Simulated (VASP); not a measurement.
# Li2B (I4_1/amd) in VASP: notebook

Runs on Li2B. Level: PBE. Tasks: single point.

All numbers are computed with VASP 6.6.1; they aren't measurements. Logs are shortened: lines on timing, memory, paths and dates and some standing lists are left out, and cuts for length are marked.

## (1) The cell of the first run

Symmetry: I4_1/amd, No. 141, tetragonal system. The conventional cell has a = 8.292 Å, b = 8.292 Å, c = 2.102 Å, α = 90.00°, β = 90.00°, γ = 90.00°. Within 2.8 Å of Li (site symmetry 2/m) lie 2 Li at 2.10 Å and 4 B at 2.22 to 2.45 Å. B (site symmetry -4m2) has 2 B at 2.10 Å and 8 Li at 2.22 to 2.45 Å within 2.8 Å.

The cell was generated, and may not be a known phase.

## (2) Single point, PBE

File INCAR:

```
PREC = Accurate
ENCUT = 520
EDIFF = 1E-7
ISMEAR = 0
SIGMA = 0.1
LREAL = F
LASPH = T
NELM = 100
ALGO = Normal
ISIF = 2
LWAVE = F
LCHARG = F
GGA = PE
NBANDS = 18
```

File KPOINTS:

```
regular mesh
0
Gamma
  18 18 18
```

File POSCAR:

```
Li2B
1.0
   -4.1457720821      4.1457720821      1.0508648829
    4.1457720821     -4.1457720821      1.0508648829
    4.1457720821      4.1457720821     -1.0508648829
Li B
4 2
Direct
    0.3750000000      0.6250000000      0.7500000000
    0.3750000000      0.1250000000      0.7500000000
    0.3750000000      0.6250000000      0.2500000000
    0.8750000000      0.6250000000      0.2500000000
    0.0000000000      0.0000000000      0.0000000000
    0.7500000000      0.2500000000      0.5000000000
```

Potentials or basis: VASP PAW PBE potentials, release 64 (Li_sv, B).

Command:

```sh
$ cat potpaw_PBE.64/Li_sv/POTCAR potpaw_PBE.64/B/POTCAR > POTCAR
$ mpirun -np 1 vasp_std > vasp.out
```

OUTCAR:

```text
PREC = Accurate
   ENCUT = 520
   EDIFF = 1E-7
   ISMEAR = 0
   LREAL = F
   LASPH = T
   NELM = 100
   ISIF = 2
   GGA = PE

 ion  position               nearest neighbor table
   1  0.375  0.625  0.750-   5 2.22   6 2.22
   2  0.375  0.125  0.750-   5 2.22   6 2.22
   3  0.375  0.625  0.250-   6 2.22   5 2.22
   4  0.875  0.625  0.250-   5 2.22   6 2.22
   5  0.000  0.000  0.000-   3 2.22   1 2.22   4 2.22   2 2.22
   6  0.750  0.250  0.500-   1 2.22   3 2.22   4 2.22   2 2.22

  LATTYP: Found a body centered tetragonal cell.
 ALAT       =     8.2915441642
 C/A-ratio  =     0.2534786916

  Lattice vectors:

 A1 = (  -4.1457720821,   4.1457720821,   1.0508648829)
 A2 = (   4.1457720821,  -4.1457720821,   1.0508648829)
 A3 = (   4.1457720821,   4.1457720821,  -1.0508648829)

Analysis of symmetry for initial positions (statically):
=====================================================================
 Subroutine PRICEL returns:
 Original cell was already a primitive cell.

 Routine SETGRP: Setting up the symmetry group for a
 body centered tetragonal supercell.

 Subroutine GETGRP returns: Found 16 space group operations
 (whereof  8 operations were pure point group operations)
 out of a pool of 16 trial point group operations.

The static configuration has the point symmetry D_2d.
 The point group associated with its full space group is D_4h.

Analysis of symmetry for dynamics (positions and initial velocities):
=====================================================================
 Subroutine PRICEL returns:
 Original cell was already a primitive cell.

 Routine SETGRP: Setting up the symmetry group for a
 body centered tetragonal supercell.

 Subroutine GETGRP returns: Found 16 space group operations
 (whereof  8 operations were pure point group operations)
 out of a pool of 16 trial point group operations.

The dynamic configuration has the point symmetry D_2d.
 The point group associated with its full space group is D_4h.

 Subroutine INISYM returns: Found 16 space group operations
 (whereof  8 operations are pure point group operations),
 and found     1 'primitive' translations

----------------------------------------------------------------------------------------

                                     Primitive cell

  volume of cell :      72.2467

  direct lattice vectors                    reciprocal lattice vectors
    -4.145772082  4.145772082  1.050864883     0.000000000  0.120604797  0.475798562
     4.145772082 -4.145772082  1.050864883     0.120604797  0.000000000  0.475798562
     4.145772082  4.145772082 -1.050864883     0.120604797  0.120604797  0.000000000

  length of vectors
     5.956439315  5.956439315  5.956439315     0.490845993  0.490845993  0.170560939

  position of ions in fractional coordinates (direct lattice)
     0.375000000  0.625000000  0.750000000
     0.375000000  0.125000000  0.750000000
     0.375000000  0.625000000  0.250000000
     0.875000000  0.625000000  0.250000000
     0.000000000  0.000000000  0.000000000
     0.750000000  0.250000000  0.500000000

  ion indices of the primitive-cell ions
   primitive index   ion index
                 1           1
                 2           2
                 3           3
                 4           4
                 5           5
                 6           6

----------------------------------------------------------------------------------------

 KPOINTS: regular mesh

Automatic generation of k-mesh.
 Grid dimensions read from file:
 generate k-points for:   18   18   18

 Generating k-lattice:

  Cartesian coordinates                     Fractional coordinates (reciprocal lattice)
     0.000000000  0.006700266  0.026433253     0.055555556  0.000000000  0.000000000
     0.006700266  0.000000000  0.026433253     0.000000000  0.055555556  0.000000000
     0.006700266  0.006700266  0.000000000     0.000000000  0.000000000  0.055555556

  Length of vectors
     0.027269222  0.027269222  0.009475608

  Shift w.r.t. Gamma in fractional coordinates (k-lattice)
     0.000000000  0.000000000  0.000000000

 Subroutine IBZKPT returns following result:
 ===========================================

 Found    480 irreducible k-points:

 Following reciprocal coordinates:
            Coordinates               Weight
  0.000000  0.000000  0.000000      1.000000
  0.055556  0.000000  0.000000      8.000000
  0.111111  0.000000  0.000000      8.000000
  0.166667  0.000000 -0.000000      8.000000
  0.222222  0.000000  0.000000      8.000000
  0.277778  0.000000  0.000000      8.000000
[... 16 lines left out ...]
 -0.277778  0.055556  0.000000     16.000000
 -0.222222  0.055556  0.000000     16.000000
 [... further k-points ...]
   k-points           NKPTS =    480   k-points in BZ     NKDIM =    480   number of bands    NBANDS=     18
   number of dos      NEDOS =    301   number of ions     NIONS =      6
   total plane-waves  NPLWV = 110592
   dimension x,y,z NGX =    48 NGY =   48 NGZ =   48
   dimension x,y,z NGXF=    96 NGYF=   96 NGZF=   96
   ions per type =               4   2
   NGX,Y,Z   is equivalent  to a cutoff of  13.40, 13.40, 13.40 a.u.
   NGXF,Y,Z  is equivalent  to a cutoff of  26.79, 26.79, 26.79 a.u.
 SYSTEM =  unknown system
   PREC   = accura    normal or accurate (medium, high low for compatibility)
   ISTART =      0    job   : 0-new  1-cont  2-samecut
   ICHARG =      2    charge: 1-file 2-atom 10-const
   ISPIN  =      1    spin polarized calculation?
   LNONCOLLINEAR =      F non collinear calculations
   LSORBIT =      F    spin-orbit coupling
   LASPH  =      T    aspherical Exc in radial PAW
   ENCUT  =  520.0 eV  38.22 Ry    6.18 a.u.  11.08 11.08 11.08*2*pi/ulx,y,z
   NELM   =    100;   NELMIN=  2; NELMDL= -5     # of ELM steps
   EDIFF  = 0.1E-06   stopping-criterion for ELM
   LREAL  =      F    real-space projection
   EDIFFG = 0.1E-05   stopping-criterion for IOM
   NSW    =      0    number of steps for IOM
   IBRION =     -1    ionic relax: 0-MD 1-quasi-New 2-CG
   NFREE  =      0    steps in history (QN), initial steepest desc. (CG)
   ISIF   =      2    stress and relaxation
   ISYM   =      2    0-nonsym 1-usesym 2-fastsym
   POTIM  = 0.5000    time-step for ionic-motion
   TEBEG  =    0.0;   TEEND  =   0.0 temperature during run
   PSTRESS=    0.0 pullay stress
   NELECT =      18.0000    total number of electrons
   NUPDOWN=      -1.0000    fix difference up-down
   EMIN   =  10.00;   EMAX   =-10.00  energy-range for DOS
   EFERMI =   0.00;   METHOD = LEGACY
   ISMEAR =     0;   SIGMA  =   0.10  broadening in eV -4-tet -1-fermi 0-gaus
   EFERMI_NEDOS =   21; number of points for ismear=-14 and -15
   IALGO  =     38    algorithm
   IMIX   =      4    mixing-type and parameters
     AMIX     =   0.40;   BMIX     =  1.00
     AMIX_MAG =   1.60;   BMIX_MAG =  1.00
  volume/ion in A,a.u.               =      12.04        81.26
  Fermi-wavevector in a.u.,A,eV,Ry     =   1.030133  1.946668 14.438135  1.061173
  Thomas-Fermi vector in A             =   2.164215
   LORBIT       =      0    0 simple, 1 ext, 2 COOP (PROOUT), +10 PAW based schemes
   GGA     = PE    functional components
   LHFCALC =     F    Hartree Fock is set to
   AEXX    =    0.0000 exact exchange contribution
   IVDW    =     0    specifies the selected vdW correction
   LEPSILON=     F    determine dielectric tensor
   LRPA    =     F    only Hartree local field effects (RPA)
 non-spin polarized calculation
 Gauss-broadening in eV      SIGMA  =   0.10
  energy-cutoff  :      520.00
  volume of cell :       72.25
 maximum number of plane-waves:      1980
 NGX is ok and might be reduce to    48

 number of electron      17.9999989 magnetization

 Free energy of the ion-electron system (eV)
  ---------------------------------------------------
  ext. energy  EPLUGINS =         0.00000000
  ---------------------------------------------------
  free energy    TOTEN  =       -18.14549358 eV

  energy without entropy =      -18.13587555  energy(sigma->0) =      -18.14068457

 E-fermi :   2.2557     XC(G=0):  -8.6681

 val. band max:        2.2551071577   @ k =  -0.2222  -0.3889   0.1111
 cond. band min:       2.2597120013   @ k =   0.3889   0.2222   0.0000
 fundamental gap:      0.0046048436
 Fermi energy:         2.2557473683

 k-point     1 :       0.0000    0.0000    0.0000
  band No.  band energies     occupation
      1     -43.6239      2.00000
      2     -43.6112      2.00000
      3     -43.6112      2.00000
      4     -43.5990      2.00000
      5      -6.2659      2.00000
      6      -6.1670      2.00000
[... 10 lines left out ...]
     17      11.5866      0.00000
     18      11.9060      0.00000

 k-point     2 :       0.0556    0.0000    0.0000
  band No.  band energies     occupation
      1     -43.6170      2.00000
      2     -43.6045      2.00000
      3     -43.6045      2.00000
      4     -43.5925      2.00000
      5      -6.1896      2.00000
      6      -6.0842      2.00000
[... 10 lines left out ...]
     17      11.5997      0.00000
     18      12.0876      0.00000

 k-point     3 :       0.1111    0.0000    0.0000
  band No.  band energies     occupation
      1     -43.5971      2.00000
      2     -43.5851      2.00000
      3     -43.5851      2.00000
      4     -43.5737      2.00000
      5      -5.9604      2.00000
      6      -5.8367      2.00000
[... 10 lines left out ...]
     17      11.6465      0.00000
     18      12.2681      0.00000

 k-point     4 :       0.1667    0.0000   -0.0000
  band No.  band energies     occupation
      1     -43.5664      2.00000
      2     -43.5554      2.00000
      3     -43.5553      2.00000
      4     -43.5449      2.00000
      5      -5.5783      2.00000
      6      -5.4269      2.00000
[... 375 lines left out ...]
      4     -43.4721      2.00000
      5      -4.3425      2.00000
      6      -4.1478      2.00000
[... 10 lines left out ...]
     17      10.7852      0.00000
     18      11.3368      0.00000

 k-point    23 :      -0.2778    0.0556    0.0000
  band No.  band energies     occupation
      1     -43.5283      2.00000
      2     -43.5192      2.00000
      3     -43.5184      2.00000
      4     -43.5098      2.00000
      5      -5.0333      2.00000
      6      -4.8633      2.00000
[... 10 lines left out ...]
     17      10.7488      0.00000
     18      11.1944      0.00000

 k-point    24 :      -0.2222    0.0556    0.0000
  band No.  band energies     occupation
      1     -43.5661      2.00000
      2     -43.5557      2.00000
      3     -43.5551      2.00000
      4     -43.5452      2.00000
      5      -5.5712      2.00000
      6      -5.4286      2.00000
[... 10 lines left out ...]
     17      11.2051      0.00000
     18      11.4739      0.00000

 [... further k-points ...]

------------------------ aborting loop because EDIFF is reached ----------------------------------------

  FORCE on cell =-STRESS in cart. coord.  units (eV):
  Direction    XX          YY          ZZ          XY          YZ          ZX
  --------------------------------------------------------------------------------------
  -------------------------------------------------------------------------------------
  Total       -0.0072726     -0.0072726     -0.0446103      0.0000000      0.0000000      0.0000000
  in kB       -0.1612807     -0.1612807     -0.9893003      0.0000000      0.0000000      0.0000000
  external PRESSURE =      -0.4372872 kB  Pullay stress =       0.0000000 kB

 VOLUME and BASIS-vectors are now :
 -----------------------------------------------------------------------------
  energy-cutoff  :      520.00
  volume of cell :       72.25
      direct lattice vectors                 reciprocal lattice vectors
    -4.145772082  4.145772082  1.050864883     0.000000000  0.120604797  0.475798562
     4.145772082 -4.145772082  1.050864883     0.120604797  0.000000000  0.475798562
     4.145772082  4.145772082 -1.050864883     0.120604797  0.120604797  0.000000000

 POSITION                                       TOTAL-FORCE (eV/Angst)
 -----------------------------------------------------------------------------------
      4.14577      2.07289      0.26272        -0.000000      0.000000      0.000000
      2.07289      4.14577     -0.26272        -0.000000      0.000000      0.000000
      2.07289      0.00000      0.78815        -0.000000      0.000000      0.000000
     -0.00000      2.07289      1.31358        -0.000000      0.000000      0.000000
      0.00000      0.00000      0.00000         0.000000      0.000000     -0.000000
     -0.00000      4.14577      0.52543        -0.000000     -0.000000      0.000000
 -----------------------------------------------------------------------------------
    total drift:                                0.000000     -0.000000      0.000000

  FREE ENERGIE OF THE ION-ELECTRON SYSTEM (eV)
  ---------------------------------------------------
  free  energy   TOTEN  =       -18.1454935824 eV

  energy  without entropy=      -18.1358755478  energy(sigma->0) =      -18.14068457
```

Wall time 10 min (1 thread of Intel Xeon 6975P-C (Granite Rapids), shared host); peak memory 0.67 GiB.

Results:

```yaml
Free_energy: -18.1455 eV
Band_gap_on_the_k_mesh: zero (bands 9 and 10 overlap by 4.15 eV)
```

Levels at points of the mesh, in eV from the Fermi level:
```
           k point  band 8  band 9  band 10  band 11  band 12  band 13
(0.00, 0.00, 0.00)   -2.43   -2.38    -2.38    -1.16     1.21     6.85
(0.50, 0.00, 0.00)   -1.04    0.86     2.15     2.17     3.72     6.48
(0.50, 0.50, 0.00)   -3.04   -2.40    -2.40     1.53     1.53     5.27
(0.50, 0.50, 0.50)   -3.62   -1.93    -1.93     3.42     3.42     3.75
```

Caveat: the cutoff is under 1.25 times the usual one of these potentials, so pressure, stress and relaxed cells hold a basis-set (Pulay) error.

## (3) Single point, PBE

This run uses another cell than the first one, of 9.22 Å³/atom.

File INCAR:

```
SYSTEM = Li2B
PREC = Accurate
ENCUT = 520
EDIFF = 1E-7
ISMEAR = 0
SIGMA = 0.1
LREAL = .FALSE.
LASPH = .TRUE.
NELM = 100
ALGO = Normal
ISIF = 2
LWAVE = .FALSE.
LCHARG = .TRUE.
GGA = PE
LELF = .TRUE.
LVHAR = .TRUE.
NBANDS = 18
```

File KPOINTS:

```
Automatic mesh
0
G
  6 6 6
  0 0 0
```

Edit POSCAR of step 2 so:

```diff
@@ -2,5 +2,5 @@
 1.0
-   -4.1457720821      4.1457720821      1.0508648829
-    4.1457720821     -4.1457720821      1.0508648829
-    4.1457720821      4.1457720821     -1.0508648829
+   -2.7128627600      2.7128627600      1.8784960100
+    2.7128627600     -2.7128627600      1.8784960100
+    2.7128627600      2.7128627600     -1.8784960100
 Li B
```

Potentials or basis: VASP PAW PBE potentials, release 64 (Li_sv, B).

Command:

```sh
$ cat potpaw_PBE.64/Li_sv/POTCAR potpaw_PBE.64/B/POTCAR > POTCAR
$ mpirun -np 1 vasp_std > vasp.out
```

It took 12 s on 1 thread of Intel Xeon 6975P-C (Granite Rapids), shared host; peak memory 0.17 GiB.

It converged, with:

- Free energy: -14.4022 eV
- Band gap on the k mesh: zero (bands 9 and 10 overlap by 2.11 eV)

Levels at points of the mesh, in eV from the Fermi level:
```csv
k point,band 6,band 7,band 8,band 9,band 10,band 11,band 12,band 13
"(0.00, 0.00, 0.00)",-3.94,-0.61,-0.61,-0.28,1.11,1.66,2.35,2.35
"(0.50, 0.00, 0.00)",-5.04,-2.60,-2.28,-1.82,1.37,1.76,2.49,5.87
"(0.50, 0.50, 0.00)",-6.76,-0.92,-0.92,0.26,0.26,2.58,2.58,3.76
"(0.50, 0.50, 0.50)",-6.09,-3.56,-3.56,0.35,0.35,3.88,3.88,5.37
```

Caveat: the cutoff is under 1.25 times the usual one of these potentials, so pressure, stress and relaxed cells hold a basis-set (Pulay) error.

The gap in the log of VASP goes by the Fermi energy; the results here count the filled bands.